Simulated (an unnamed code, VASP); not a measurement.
# Two plane-wave programs on BeS

```
Be S
1.0
     0.00000    2.39803    2.39803
     2.39803    0.00000    2.39803
     2.39803    2.39803    0.00000
Be S
1 1
Direct
  0.00000 0.00000 0.00000
  0.25000 0.25000 0.25000
```

Alike in both runs: functional LDA; k mesh 8 × 8 × 8; occupations gaussian, width 0.02 eV; no spin polarisation.

The unnamed code relaxed the structure, and its values are those at the end. VASP's run is a single point on that final structure, the one shown.

|  | VASP | unnamed code |
| --- | --- | --- |
| version | VASP 6.6.1 | unnamed code |
| potentials or method | VASP PAW LDA potentials, release 64 (Be, S), cutoff 600 eV | scalar-relativistic, plane waves, PAW |
| valence electrons in the cell | 8 | 8 |

|  | VASP | unnamed code | unnamed code less VASP |
| --- | --- | --- | --- |
| gap on the k mesh at the Fermi level (eV) | 2.83 | 2.83 | -0.006 |
| least direct gap on the mesh (eV) | 5.53 | 5.50 | -0.025 |
| pressure (GPa) | 0.1 | 0.0 | -0.09 |

LDA's correlation is that of Perdew and Zunger in VASP and of Perdew and Wang (1992) in the unnamed code.

Run times:

- unnamed code: 1.9 s of wall time on 2 threads of an AMD EPYC 7R13 (Zen 3), started by `dft run input.yaml --threads 2 --pin off --max-ram 32768MiB --backend cpu --events-out ev --progress --plain --runs-dir out`.

Each run was timed once on a host shared with other jobs, which can slow it. The unnamed code's time covers its whole relaxation, of 5 steps. The unnamed code was a development build. These times show the scale of the cost.
